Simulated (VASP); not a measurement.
# GaN (F-43m) in VASP: G0W0 quasiparticle levels with PBEsol

Aim: the G0W0 quasiparticle levels of GaN with PBEsol.

Everything below comes from runs of VASP 6.6.1. Logs are shortened: lines on timing, memory, paths and dates and some standing lists are left out, and cuts for length are marked.

### 1 The cell of the first run

Symmetry: F-43m, No. 216, cubic system. The conventional cell has a = 4.507 Å, b = 4.507 Å, c = 4.507 Å, α = 90.00°, β = 90.00°, γ = 90.00°. Within 2.6 Å of Ga (site symmetry -43m) lie 4 N at 1.95 Å. N (site symmetry -43m) has 4 Ga at 1.95 Å within 2.6 Å.

### 2 G0W0 quasiparticle levels, PBEsol

POSCAR

```
GaN
1.0
    0.0000000000      2.2535006100      2.2535006100
    2.2535006100      0.0000000000      2.2535006100
    2.2535006100      2.2535006100      0.0000000000
Ga N
1 1
Direct
    0.0000000000      0.0000000000      0.0000000000
    0.7500000000      0.7500000000      0.7500000000
```

INCAR.step1

```
PREC = Accurate ; ENCUT = 500
EDIFF = 1E-8 ; ISMEAR = 0
SIGMA = 0.01 ; LREAL = False
LASPH = True ; NELM = 80
ALGO = Normal ; LWAVE = True
LCHARG = False ; GGA = PS
```

INCAR.step2

```
PREC = Accurate ; ENCUT = 500
EDIFF = 1E-8 ; ISMEAR = 0
SIGMA = 0.01 ; LREAL = False
LASPH = True ; NELM = 1
ALGO = Exact ; LWAVE = True
LCHARG = False ; GGA = PS
NBANDS = 89 ; LOPTICS = True
ISTART = 1
```

INCAR.step3

```
PREC = Accurate ; ENCUT = 500
EDIFF = 1E-8 ; ISMEAR = 0
SIGMA = 0.01 ; LREAL = False
LASPH = True ; ALGO = EVGW0
LWAVE = False ; LCHARG = False
GGA = PS ; NELMGW = 1
NBANDS = 89 ; ENCUTGW = 80.0
NOMEGA = 48 ; PRECFOCK = Fast
ISTART = 1 ; NBANDSGW = 17
```

KPOINTS

```
Automatic mesh
0
Gamma
  6 6 6
```

Potentials or basis: VASP PAW PBE potentials, release 64 (Ga_d_GW, N_GW).

Command:

```console
cat potpaw_PBE.64/Ga_d_GW/POTCAR potpaw_PBE.64/N_GW/POTCAR > POTCAR
cp INCAR.step1 INCAR
mpirun -np 1 vasp_std > vasp.out
cp INCAR.step2 INCAR
mpirun -np 1 vasp_std > vasp.out
cp INCAR.step3 INCAR
mpirun -np 1 vasp_std > vasp.out
```

OUTCAR:

```text
PREC = Accurate
   ENCUT = 500
   EDIFF = 1E-8
   ISMEAR = 0
   LREAL = False
   LASPH = True
   GGA = PS
   NELMGW = 1
   ENCUTGW = 80.0
   PRECFOCK = Fast
   ISTART = 1

 ion  position               nearest neighbor table
   1  0.000  0.000  0.000-   2 1.95   2 1.95   2 1.95   2 1.95
   2  0.750  0.750  0.750-   1 1.95   1 1.95   1 1.95   1 1.95

  LATTYP: Found a face centered cubic cell.
 ALAT       =     4.5070012200

  Lattice vectors:

 A1 = (   0.0000000000,   2.2535006100,   2.2535006100)
 A2 = (   2.2535006100,   0.0000000000,   2.2535006100)
 A3 = (   2.2535006100,   2.2535006100,   0.0000000000)

Analysis of symmetry for initial positions (statically):
=====================================================================
 Subroutine PRICEL returns:
 Original cell was already a primitive cell.

 Routine SETGRP: Setting up the symmetry group for a
 face centered cubic supercell.

 Subroutine GETGRP returns: Found 24 space group operations
 (whereof 24 operations were pure point group operations)
 out of a pool of 48 trial point group operations.

The static configuration has the point symmetry T_d .

Analysis of symmetry for dynamics (positions and initial velocities):
=====================================================================
 Subroutine PRICEL returns:
 Original cell was already a primitive cell.

 Routine SETGRP: Setting up the symmetry group for a
 face centered cubic supercell.

 Subroutine GETGRP returns: Found 24 space group operations
 (whereof 24 operations were pure point group operations)
 out of a pool of 48 trial point group operations.

The dynamic configuration has the point symmetry T_d .

 Subroutine INISYM returns: Found 24 space group operations
 (whereof 24 operations are pure point group operations),
 and found     1 'primitive' translations

----------------------------------------------------------------------------------------

                                     Primitive cell

  volume of cell :      22.8877

  direct lattice vectors                    reciprocal lattice vectors
     0.000000000  2.253500610  2.253500610    -0.221877020  0.221877020  0.221877020
[... 46 lines left out ...]
  0.500000  0.000000  0.000000      4.000000
  0.166667  0.166667  0.000000      6.000000
  0.333333  0.166667  0.000000     24.000000
[... 8 lines left out ...]
 -0.333333  0.333333  0.166667     24.000000
 -0.333333  0.500000  0.166667     12.000000
   k-points           NKPTS =     16   k-points in BZ     NKDIM =    216   number of bands    NBANDS=     89
   number of dos      NEDOS =    301   number of ions     NIONS =      2
   total plane-waves  NPLWV =  13824
   dimension x,y,z NGX =    24 NGY =   24 NGZ =   24
   dimension x,y,z NGXF=    48 NGYF=   48 NGZF=   48
   ions per type =               1   1
   NGX,Y,Z   is equivalent  to a cutoff of  12.52, 12.52, 12.52 a.u.
   NGXF,Y,Z  is equivalent  to a cutoff of  25.04, 25.04, 25.04 a.u.
 SYSTEM =  unknown system
   PREC   = accura    normal or accurate (medium, high low for compatibility)
   ISTART =      1    job   : 0-new  1-cont  2-samecut
   ICHARG =      0    charge: 1-file 2-atom 10-const
   ISPIN  =      1    spin polarized calculation?
   LNONCOLLINEAR =      F non collinear calculations
   LSORBIT =      F    spin-orbit coupling
   LASPH  =      T    aspherical Exc in radial PAW
   ENCUT  =  500.0 eV  36.75 Ry    6.06 a.u.   5.81  5.81  5.81*2*pi/ulx,y,z
   NELM   =     60;   NELMIN=  2; NELMDL=  0     # of ELM steps
   EDIFF  = 0.1E-07   stopping-criterion for ELM
   LREAL  =      F    real-space projection
   EDIFFG = 0.1E-06   stopping-criterion for IOM
   NSW    =      0    number of steps for IOM
   IBRION =     -1    ionic relax: 0-MD 1-quasi-New 2-CG
   NFREE  =      0    steps in history (QN), initial steepest desc. (CG)
   ISIF   =      0    stress and relaxation
   ISYM   =      3    0-nonsym 1-usesym 2-fastsym
   POTIM  = 0.5000    time-step for ionic-motion
   TEBEG  =    0.0;   TEEND  =   0.0 temperature during run
   PSTRESS=    0.0 pullay stress
   NELECT =      18.0000    total number of electrons
   NUPDOWN=      -1.0000    fix difference up-down
   EMIN   =  10.00;   EMAX   =-10.00  energy-range for DOS
   EFERMI =   0.00;   METHOD = LEGACY
   ISMEAR =     0;   SIGMA  =   0.01  broadening in eV -4-tet -1-fermi 0-gaus
   EFERMI_NEDOS =   21; number of points for ismear=-14 and -15
   IALGO  =     38    algorithm
   IMIX   =      4    mixing-type and parameters
     AMIX     =   0.40;   BMIX     =  1.00
     AMIX_MAG =   1.60;   BMIX_MAG =  1.00
  volume/ion in A,a.u.               =      11.44        77.23
  Fermi-wavevector in a.u.,A,eV,Ry     =   1.511117  2.855596 31.068543  2.283473
  Thomas-Fermi vector in A             =   2.621216
   LORBIT       =      0    0 simple, 1 ext, 2 COOP (PROOUT), +10 PAW based schemes
   GGA     = PS    functional components
   LHFCALC =     T    Hartree Fock is set to
   PRECFOCK=fast      Normal, Fast or Accurate (Low or Medium for compatibility)
   ENCUT4O =  -1.0   cutoff for four orbital integrals eV
   NKREDX  =     1    reduce k-point grid by
   NKREDY  =     1    reduce k-point grid by
   NKREDZ  =     1    reduce k-point grid by
   AEXX    =    1.0000 exact exchange contribution
   HFSCREEN=    0.0000 screening length (either q_TF or 0.3 A-1)
   HFSCREENC=   0.0000 screening length for correlation (either q_TF or 0.3 A-1)
   ENCUTFOCK=  -1.0 apply spherical cutoff to Coloumb kernel
   IVDW    =     0    specifies the selected vdW correction
   LEPSILON=     F    determine dielectric tensor
   LRPA    =     F    only Hartree local field effects (RPA)
   LRPAFORCE           =     F    calculate RPA forces
   ENCUTGW             =  80.0    cutoff for response function in eV
   ENCUTGWSOFT         =  64.0    soft cutoff for Coulomb kernel in GW response function in eV
   ENCUTLF             =  -1.0    cutoff for local field effects
   NELMGW              =     1    number of iterations in solving QP/BSE equation
   NELMHF              =     1    number of iterations in the inner HF iteration
   NKREDLFX            =     1    NKREDLFY  =   1   NKREDLFZ  =   1
 non-spin polarized calculation
 Gauss-broadening in eV      SIGMA  =   0.01
  energy-cutoff  :      500.00
  volume of cell :       22.89
 maximum number of plane-waves:       589
  NGX = 14; NGY = 14; NGZ = 14
   NGX = 11   NGY = 11   NGZ = 11
 maximum number of plane-waves:        43
 NGX is ok and might be reduce to    12

 QP shifts <psi_nk| G(iteration)W_0 |psi_nk>: iteration 1
 for sc-GW calculations column KS-energies equals QP-energies in previous step
 and V_xc(KS)=  KS-energies - (<T + V_ion + V_H > + <T+V_H+V_ion>^1  + <V_x>^1)

 k-point   1 :       0.0000    0.0000    0.0000
  band No.  KS-energies  QP-energies   sigma(KS)   V_xc(KS)     V^pw_x(r,r')   Z            occupation Imag(sigma)

      1     -10.9641     -11.8743     -16.1658     -14.8044     -24.4860       0.6685       2.0000       1.0798
      2      -8.4960     -12.0352     -26.3059     -21.4568     -34.7469       0.7298       2.0000       0.2513
      3      -8.4960     -12.0352     -26.3059     -21.4568     -34.7469       0.7298       2.0000       0.2513
      4      -8.4960     -12.0352     -26.3059     -21.4568     -34.7469       0.7298       2.0000       0.2513
      5      -8.1741     -11.8719     -26.7868     -21.7774     -35.1507       0.7382       2.0000       0.1906
      6      -8.1741     -11.8719     -26.7868     -21.7774     -35.1507       0.7382       2.0000       0.1906
[... 311 lines left out ...]
      3      -8.2919     -11.9356     -26.6315     -21.6821     -35.0730       0.7362       2.0000       0.2347
      4      -8.1837     -11.8619     -26.8074     -21.8244     -35.2473       0.7382       2.0000       0.2244
      5      -8.1349     -11.8362     -26.8295     -21.8210     -35.2187       0.7390       2.0000       0.1970
      6      -6.2471      -8.5699     -22.8337     -19.6431     -30.6235       0.7280       2.0000       0.4408
[... 9 lines left out ...]
     16      27.8097      28.9573     -11.5287     -12.9786      -4.5365       0.7915       0.0000      -1.1101
     17      29.2657      30.4891     -11.0808     -12.6041      -4.5487       0.8031       0.0000      -0.9516
```

OUTCAR.step1:

```text
PREC = Accurate
   ENCUT = 500
   EDIFF = 1E-8
   ISMEAR = 0
   LREAL = False
[... 466 lines left out ...]
      0.00000      0.00000      0.00000         0.000000      0.000000      0.000000
      3.38025      3.38025      3.38025        -0.000000     -0.000000     -0.000000
 -----------------------------------------------------------------------------------
    total drift:                               -0.000013     -0.000013     -0.000013

  FREE ENERGIE OF THE ION-ELECTRON SYSTEM (eV)
  ---------------------------------------------------
  free  energy   TOTEN  =       -13.1274389106 eV

  energy  without entropy=      -13.1274389106  energy(sigma->0) =      -13.12743891
```

OUTCAR.step2:

```text
PREC = Accurate
   ENCUT = 500
   EDIFF = 1E-8
   ISMEAR = 0
   LREAL = False
[... 928 lines left out ...]
     0.00000     7.06893     7.06893     7.06893    -0.00000    -0.00000     0.00000
     1.74383     5.68562     5.68562     5.68562    -0.00000    -0.00000     0.00000
     3.48765     7.42934     7.42934     7.42934    -0.00000    -0.00000     0.00000
     5.23148     7.26002     7.26002     7.26002    -0.00000    -0.00000     0.00000
     6.97530     3.06330     3.06330     3.06330     0.00000     0.00000     0.00000
     8.71913     6.52045     6.52045     6.52045     0.00000     0.00000     0.00000
[... 92 lines left out ...]
   170.89493     0.96956     0.96956     0.96956     0.00000     0.00000    -0.00000
   172.63876     0.97030     0.97030     0.97030     0.00000     0.00000    -0.00000
```

It took 8.4 min on 1 thread of Intel Xeon 8259CL, shared host; peak memory 0.41 GiB.

Results:

```
Quasiparticle gap                                   : 2.79 eV
Least direct quasiparticle gap                      : 2.79 eV
Band gap of the starting levels on the mesh         : 1.69 eV
Least direct gap of the starting levels on the mesh : 1.69 eV
```

Caveat: the k points lie up to 0.40 Å⁻¹ apart; bands, screening cutoff and mesh are small and nothing is extrapolated, so the quasiparticle values aren't converged.
